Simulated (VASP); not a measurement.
# Li8Nb8AgO24 (a cell with a defect) in VASP: single point with PBE

Aim: the single point of Li8Nb8AgO24 (a cell with a defect) with PBE.

Everything below comes from runs of VASP 6.6.1. Logs are shortened: lines on timing, memory, paths and dates and some standing lists are left out, and cuts for length are marked.

## 1. The cell of the first run

The cell holds a defect, 41 atoms: a = 5.550 Å, b = 11.101 Å, c = 11.101 Å, α = 55.75°, β = 55.75°, γ = 55.75°.

## 2. Single point, PBE, collinear spin

INCAR

```
SYSTEM = Li8Nb8AgO24
ALGO = Normal
EDIFF = 1E-6
ENCUT = 650
GGA = PE
GGA_COMPAT = .FALSE.
ISIF = 2
ISMEAR = 0
ISPIN = 2
LASPH = .TRUE.
LCHARG = .FALSE.
LMAXMIX = 4
LORBIT = 11
LREAL = Auto
LWAVE = .FALSE.
MAGMOM = 0 0 0 0 0 0 0 0 0.2 0.08 0.14 0.19 0.09 0.14 0.11 0.11 0 0.01 0 0 -0.01 0 -0.01 0 0 0 -0.01 -0.01 -0.01 0 0.01 0 -0.01 0 -0.01 0 0 0 -0.01 0 0
NBANDS = 172
NELECT = 284.0
NELM = 200
NUPDOWN = 2.0
PREC = Accurate
SIGMA = 0.01
```

KPOINTS

```
Automatic mesh
0
Gamma
  1 1 1
  0.25 0.25 0.25
```

POSCAR

```
Li8Nb8AgO24
1.0
    2.5949501352      1.4981951591      4.6722232478
   -5.1899002704      2.9963903182      9.3444464955
    0.0000000000     -5.9927806363      9.3444464955
Li Nb O Ag
8 8 24 1
Direct
    0.7219543320      0.3335073385      0.3130345671
    0.2124662395      0.1132171518      0.1125348788
    0.7381155330      0.3684127541      0.8568267268
    0.2276478736      0.1158214764      0.6078553107
    0.7301101863      0.8588594233      0.3632223163
    0.2300376707      0.6141803484      0.1149978935
    0.7183175576      0.8603690826      0.8625762799
    0.2498058149      0.6227210759      0.6226152489
    1.0263981995      0.5092684506      0.5079090623
    0.4993938770      0.2443176083      0.2492770448
    0.9945472195      0.5110432553      0.9990571204
    0.5125608205      0.2514331851      0.7673028219
    0.9879752985      1.0013873532      0.5083566120
    0.5147293248      0.7705450574      0.2441895850
    1.0249380097      1.0020960569      0.9993375038
    0.4917467353      0.7525224398      0.7563889271
    0.2925293394      0.3238729667      0.4347001568
    0.6382065587      0.4429600675      0.1315145954
    0.8865344162      0.1329080338      0.3189164849
    0.3869237204      0.0664592347      0.3898640409
    0.7728799386      0.1977482392      0.0647590668
    0.1383477417      0.3788868527      0.1897716999
    0.2603111673      0.3199716456      0.9468192234
    0.6496497221      0.4424707688      0.6574154283
    0.9084390463      0.1377149172      0.8166591849
    0.3942297136      0.0672283821      0.8935801365
    0.7810745280      0.1718453648      0.5872734384
    0.1700249800      0.3901905450      0.6866153902
    0.2754803656      0.8227896427      0.4431415154
    0.6399195661      0.9541172133      0.1322695415
    0.8878315316      0.6504432920      0.3166531426
    0.3576434018      0.5947544592      0.3802116297
    0.7702266144      0.6936005708      0.0715856249
    0.1380175152      0.8980066083      0.1916810746
    0.2772255186      0.8177138383      0.9469085426
    0.6292794979      0.9430449400      0.6377189611
    0.8892666246      0.6417568017      0.8156439127
    0.3881286287      0.5665645609      0.8924132520
    0.7579694715      0.6950434918      0.5746523708
    0.1332709532      0.8785408162      0.6986902248
    0.7835565390      0.4135288369      0.4302300549
```

Potentials or basis: VASP PAW PBE potentials, release 64 (Li_sv, Nb_sv, O, Ag).

The run is started by

```console
cat potpaw_PBE.64/Li_sv/POTCAR potpaw_PBE.64/Nb_sv/POTCAR potpaw_PBE.64/O/POTCAR potpaw_PBE.64/Ag/POTCAR > POTCAR
mpirun -np 1 vasp_std > vasp.out
```

OUTCAR:

```text
SYSTEM = Li8Nb8AgO24
   EDIFF = 1E-6
   ENCUT = 650
   GGA = PE
   ISIF = 2
   ISMEAR = 0
   ISPIN = 2
   LASPH = .TRUE.
   LORBIT = 11
   LREAL = Auto
   NELECT = 284.0
   NELM = 200
   NUPDOWN = 2.0
   PREC = Accurate

 ion  position               nearest neighbor table
   1  0.722  0.334  0.313-  19 1.85  18 1.85  17 2.00  22 2.11  41 2.18  10 2.48
   2  0.212  0.113  0.113-  19 2.01  23 2.03  30 2.06  34 2.23
   3  0.738  0.368  0.857-  38 2.02  21 2.03  28 2.10  24 2.13
   4  0.228  0.116  0.608-  36 2.02  25 2.02  17 2.08
   5  0.730  0.859  0.363-  39 2.03  20 2.05  34 2.06  31 2.22
   6  0.230  0.614  0.115-  18 2.00  35 2.01  31 2.04
   7  0.718  0.860  0.863-  40 2.01  26 2.04  33 2.05
   8  0.250  0.623  0.623-  37 1.96  29 1.99  24 2.04  41 3.07
   9  0.026  0.509  0.508-  32 1.95  28 1.99  39 2.01  24 2.03  17 2.05  31 2.07  41 2.76
  10  0.499  0.244  0.249-  20 1.88  21 1.89  22 1.92  19 2.13  17 2.14  18 2.17   1 2.48  41 3.20

  11  0.995  0.511  0.999-  37 1.91  18 1.95  23 1.98  33 2.04  38 2.08  22 2.09
  12  0.513  0.251  0.767-  26 1.96  28 1.96  23 1.97  27 2.04  25 2.04  24 2.10  41 2.94
  13  0.988  0.001  0.508-  36 1.91  29 1.94  19 1.96  27 1.99  40 2.10  20 2.15
  14  0.515  0.771  0.244-  34 1.96  33 1.96  30 1.99  32 1.99  29 2.06  31 2.07  41 3.13
  15  0.025  0.002  0.999-  35 1.92  25 1.93  30 1.97  26 2.03  34 2.05  21 2.10
  16  0.492  0.753  0.756-  40 1.90  39 1.92  38 1.93  35 2.08  36 2.08  37 2.12
  17  0.293  0.324  0.435-   1 2.00   9 2.05   4 2.08  10 2.14  41 2.43
  18  0.638  0.443  0.132-   1 1.85  11 1.95   6 2.00  10 2.17
  19  0.887  0.133  0.319-   1 1.85  13 1.96   2 2.01  10 2.13
  20  0.387  0.066  0.390-  10 1.88   5 2.05  13 2.15
  21  0.773  0.198  0.065-  10 1.89   3 2.03  15 2.10
  22  0.138  0.379  0.190-  10 1.92  11 2.09   1 2.11  41 2.35
  23  0.260  0.320  0.947-  12 1.97  11 1.98   2 2.03
  24  0.650  0.442  0.657-   9 2.03   8 2.04  12 2.10   3 2.13  41 2.36
  25  0.908  0.138  0.817-  15 1.93   4 2.02  12 2.04
  26  0.394  0.067  0.894-  12 1.96  15 2.03   7 2.04
  27  0.781  0.172  0.587-  13 1.99  12 2.04  41 2.23
  28  0.170  0.390  0.687-  12 1.96   9 1.99   3 2.10
  29  0.275  0.823  0.443-  13 1.94   8 1.99  14 2.06
  30  0.640  0.954  0.132-  15 1.97  14 1.99   2 2.06
  31  0.888  0.650  0.317-   6 2.04  14 2.07   9 2.07   5 2.22  41 2.45
  32  0.358  0.595  0.380-   9 1.95  14 1.99  41 2.19
  33  0.770  0.694  0.072-  14 1.96  11 2.04   7 2.05
  34  0.138  0.898  0.192-  14 1.96  15 2.05   5 2.06   2 2.23
  35  0.277  0.818  0.947-  15 1.92   6 2.01  16 2.08
  36  0.629  0.943  0.638-  13 1.91   4 2.02  16 2.08
  37  0.889  0.642  0.816-  11 1.91   8 1.96  16 2.12
  38  0.388  0.567  0.892-  16 1.93   3 2.02  11 2.08
  39  0.758  0.695  0.575-  16 1.92   9 2.01   5 2.03
  40  0.133  0.879  0.699-  16 1.90   7 2.01  13 2.10
  41  0.784  0.414  0.430-   1 2.18  32 2.19  27 2.23  22 2.35  24 2.36  17 2.43  31 2.45   9 2.76
                            12 2.94   8 3.07  14 3.13  10 3.20

  LATTYP: Found a base centered monoclinic cell.
 ALAT       =    15.1977748150
 B/A-ratio  =     0.6829815988
 C/A-ratio  =     0.3652177897
 COS(beta)  =    -0.0918250334

  Lattice vectors:

 A1 = (   7.7848504056,  -1.4981951591,  -4.6722232477)
 A2 = (   2.5949501352,   7.4909757954,  -4.6722232477)
 A3 = (   2.5949501352,   1.4981951591,   4.6722232478)

Analysis of symmetry for initial positions (statically):
=====================================================================
 Subroutine PRICEL returns:
 Original cell was already a primitive cell.

 Routine SETGRP: Setting up the symmetry group for a
 base centered monoclinic supercell.

 Subroutine GETGRP returns: Found  1 space group operations
 (whereof  1 operations were pure point group operations)
 out of a pool of  4 trial point group operations.

The static configuration has the point symmetry C_1 .

Analysis of symmetry for dynamics (positions and initial velocities):
=====================================================================
 Subroutine PRICEL returns:
 Original cell was already a primitive cell.

 Routine SETGRP: Setting up the symmetry group for a
 base centered monoclinic supercell.

 Subroutine GETGRP returns: Found  1 space group operations
 (whereof  1 operations were pure point group operations)
[... 155 lines left out ...]
   dimension x,y,z NGX =    48 NGY =   96 NGZ =   96
   dimension x,y,z NGXF=    96 NGYF=  192 NGZF=  192
   ions per type =               8   8  24   1
   NGX,Y,Z   is equivalent  to a cutoff of  14.38, 14.38, 14.38 a.u.
   NGXF,Y,Z  is equivalent  to a cutoff of  28.75, 28.75, 28.75 a.u.
 SYSTEM =  Li8Nb8AgO24
   PREC   = accura    normal or accurate (medium, high low for compatibility)
   ISTART =      0    job   : 0-new  1-cont  2-samecut
   ICHARG =      2    charge: 1-file 2-atom 10-const
   ISPIN  =      2    spin polarized calculation?
   LNONCOLLINEAR =      F non collinear calculations
   LSORBIT =      F    spin-orbit coupling
   LASPH  =      T    aspherical Exc in radial PAW
   ENCUT  =  650.0 eV  47.77 Ry    6.91 a.u.  11.54 23.08 23.08*2*pi/ulx,y,z
   NELM   =    200;   NELMIN=  2; NELMDL= -5     # of ELM steps
   EDIFF  = 0.1E-05   stopping-criterion for ELM
   LREAL  =      T    real-space projection
   EDIFFG = 0.1E-04   stopping-criterion for IOM
   NSW    =      0    number of steps for IOM
   IBRION =     -1    ionic relax: 0-MD 1-quasi-New 2-CG
   NFREE  =      0    steps in history (QN), initial steepest desc. (CG)
   ISIF   =      2    stress and relaxation
   ISYM   =      2    0-nonsym 1-usesym 2-fastsym
   POTIM  = 0.5000    time-step for ionic-motion
   TEBEG  =    0.0;   TEEND  =   0.0 temperature during run
   PSTRESS=    0.0 pullay stress
   NELECT =     284.0000    total number of electrons
   NUPDOWN=       2.0000    fix difference up-down
   EMIN   =  10.00;   EMAX   =-10.00  energy-range for DOS
   EFERMI =   0.00;   METHOD = LEGACY
   ISMEAR =     0;   SIGMA  =   0.01  broadening in eV -4-tet -1-fermi 0-gaus
   EFERMI_NEDOS =   21; number of points for ismear=-14 and -15
   IALGO  =     38    algorithm
   IMIX   =      4    mixing-type and parameters
     AMIX     =   0.40;   BMIX     =  1.00
     AMIX_MAG =   1.60;   BMIX_MAG =  1.00
  volume/ion in A,a.u.               =      10.63        71.75
  Fermi-wavevector in a.u.,A,eV,Ry     =   1.419178  2.681858 27.403034  2.014066
  Thomas-Fermi vector in A             =   2.540226
   LORBIT       =     11    0 simple, 1 ext, 2 COOP (PROOUT), +10 PAW based schemes
   GGA     = PE    functional components
   LHFCALC =     F    Hartree Fock is set to
   AEXX    =    0.0000 exact exchange contribution
   IVDW    =     0    specifies the selected vdW correction
   LEPSILON=     F    determine dielectric tensor
   LRPA    =     F    only Hartree local field effects (RPA)
 spin polarized calculation
 Gauss-broadening in eV      SIGMA  =   0.01
  energy-cutoff  :      650.00
  volume of cell :      435.95
 maximum number of plane-waves:     16398
 NGX is ok and might be reduce to    48
   NGX = 23   NGY = 47   NGZ = 47

 number of electron     284.0000004 magnetization       1.9999869

 Free energy of the ion-electron system (eV)
  ---------------------------------------------------
  ext. energy  EPLUGINS =         0.00000000
  ---------------------------------------------------
  free energy    TOTEN  =      -311.04098949 eV

  energy without entropy =     -311.04098949  energy(sigma->0) =     -311.04098949

 E-fermi :   4.9342     XC(G=0): -10.9620

 val. band max:        7.1324186181   @ k =   0.2500   0.2500   0.2500
 cond. band min:       7.3345719541   @ k =   0.2500   0.2500   0.2500
 fundamental gap:      0.2021533360
 Fermi energy:         7.2189434156

 spin component 1

 k-point     1 :       0.2500    0.2500    0.2500
  band No.  band energies     occupation
      1     -50.3262      1.00000
      2     -50.2812      1.00000
      3     -50.2610      1.00000
      4     -50.2118      1.00000
      5     -50.1908      1.00000
      6     -50.1869      1.00000
[... 146 lines left out ...]
    153       8.2180      0.00000
    154       8.3250      0.00000
 Fermi energy:         4.9341701635

 spin component 2

 k-point     1 :       0.2500    0.2500    0.2500
  band No.  band energies     occupation
      1     -50.2305      1.00000
      2     -50.1486      1.00000
      3     -50.1483      1.00000
      4     -50.0467      1.00000
      5     -50.0460      1.00000
      6     -50.0163      1.00000
[... 146 lines left out ...]
    153       8.4424      0.00000
    154       8.5325      0.00000
 [bands above 154 left out]

------------------------ aborting loop because EDIFF is reached ----------------------------------------

  FORCE on cell =-STRESS in cart. coord.  units (eV):
  Direction    XX          YY          ZZ          XY          YZ          ZX
  --------------------------------------------------------------------------------------
  -------------------------------------------------------------------------------------
  Total       20.5567931     21.9099402     25.1732689     -1.3971379     -0.0257752     -1.3016090
  in kB       75.5498687     80.5229247     92.5162377     -5.1347301     -0.0947283     -4.7836443
  external PRESSURE =      82.8630104 kB  Pullay stress =       0.0000000 kB

 VOLUME and BASIS-vectors are now :
 -----------------------------------------------------------------------------
  energy-cutoff  :      650.00
  volume of cell :      435.95
      direct lattice vectors                 reciprocal lattice vectors
     2.594950135  1.498195159  4.672223248     0.192681930  0.111244964  0.071343623
    -5.189900270  2.996390318  9.344446495    -0.096340965  0.055622482  0.035671811
     0.000000000 -5.992780636  9.344446495    -0.000000000 -0.111244964  0.035671811

 POSITION                                       TOTAL-FORCE (eV/Angst)
 -----------------------------------------------------------------------------------
      0.14257      0.20500      9.41471        -0.000871      0.000399      0.013768
     -0.03625     -0.01684      3.10222        -0.004624     -0.001349      0.000622
      0.00335     -2.92503     14.89783         0.003785      0.002181      0.001472
     -0.01037     -2.95464      7.82598         0.003354      0.002557     -0.008823
     -2.56280      1.49061     14.83092         0.002639      0.001779      0.000175
     -2.59060      1.49581      7.88855        -0.000925     -0.002003      0.000118
[... 33 lines left out ...]
     -4.21371     -1.35498     15.36102        -0.010106      0.013389     -0.021212
     -0.11288     -0.16526     11.54541         0.001340     -0.019610      0.042021
 -----------------------------------------------------------------------------------
    total drift:                                0.002332     -0.001104      0.007487

  FREE ENERGIE OF THE ION-ELECTRON SYSTEM (eV)
  ---------------------------------------------------
  free  energy   TOTEN  =      -311.0409894875 eV

  energy  without entropy=     -311.0409894875  energy(sigma->0) =     -311.04098949

 total charge

# of ion       s       p       d       tot
------------------------------------------
    1        2.041   0.100   0.000   2.141
    2        2.017   0.052   0.000   2.068
    3        2.015   0.048   0.000   2.063
    4        2.015   0.048   0.000   2.063
    5        2.014   0.047   0.000   2.062
    6        2.016   0.049   0.000   2.065
[... 33 lines left out ...]
   40        1.566   3.511   0.000   5.077
   41        0.303   0.306   9.393  10.002
--------------------------------------------------
tot         71.637 134.040  26.227 231.904

 magnetization (x)

# of ion       s       p       d       tot
------------------------------------------
    1       -0.000   0.000   0.000   0.000
    2       -0.000   0.000   0.000   0.000
    3       -0.000   0.000   0.000   0.000
    4       -0.000   0.000   0.000   0.000
    5       -0.000   0.000   0.000   0.000
    6        0.000   0.000   0.000   0.000
[... 33 lines left out ...]
   40       -0.000  -0.000   0.000  -0.000
   41        0.001   0.002   0.000   0.003
--------------------------------------------------
tot          0.009  -0.072   1.684   1.621
```

Run time: 7.9 min. Hardware: 1 thread of Intel Xeon 6975P-C (Granite Rapids), shared host; peak memory 1.3 GiB.

Results:

```
Free energy                                           : -311.0410 eV
Largest force                                         : 0.060 eV/Å
Net moment                                            : 2.00 μB per cell
Site moments                                          : Li +0.00; Nb +0.31, +0.13, +0.23, +0.30, +0.15, +0.22, +0.18, +0.19; O -0.00, +0.00, -0.01, +0.01, -0.02 (each value once); Ag +0.00 μB
Valence electrons inside the program's atomic spheres : Li 2.14, 2.07, 2.06 (each value once); Nb 10.43, 10.49, 10.44, 10.42, 10.45 (each value once); O 5.05, 5.08, 5.09, 5.07, 5.06 (each value once); Ag 10.00
```

Forces on the atoms (eV/Å):
```
Li  -0.001  0.000  0.014
Li  -0.005 -0.001  0.001
Li   0.004  0.002  0.001
Li   0.003  0.003 -0.009
Li   0.003  0.002  0.000
Li  -0.001 -0.002  0.000
Li  -0.002 -0.002 -0.004
Li   0.004 -0.002 -0.005
Nb  -0.003  0.031  0.051
Nb   0.005  0.012 -0.023
Nb   0.010 -0.005 -0.014
Nb  -0.027 -0.013  0.002
Nb  -0.003  0.006  0.020
Nb   0.001 -0.020 -0.008
Nb   0.003 -0.029  0.034
Nb   0.020  0.002  0.013
O   -0.007  0.006 -0.002
O    0.003  0.038 -0.017
O    0.028 -0.031 -0.009
O   -0.015  0.015 -0.008
O    0.005 -0.019 -0.002
O    0.005 -0.004  0.000
O   -0.023  0.011  0.005
O    0.023  0.018  0.003
O   -0.003  0.001 -0.008
O   -0.010 -0.004 -0.019
O   -0.001  0.009 -0.003
O   -0.009  0.016 -0.021
O   -0.016  0.013  0.002
O    0.017  0.002 -0.004
O   -0.004 -0.018  0.002
O   -0.011 -0.004 -0.018
O    0.019 -0.006 -0.009
O    0.015  0.015 -0.001
O   -0.019  0.002  0.008
O    0.002  0.016  0.010
O    0.003 -0.022  0.007
O   -0.017 -0.016 -0.008
O    0.010 -0.015 -0.007
O   -0.010  0.013 -0.021
Ag   0.001 -0.020  0.042
```

Caveat: the k points lie up to 1.14 Å⁻¹ apart, too coarse for converged energies, forces and pressures; the cell carries a net charge on a neutralising background, which shifts energy and pressure; the cell is charged against a uniform background, so pressure and absolute levels hang on convention; the total moment is fixed, so each spin has its own Fermi level and the state may be an excited one.
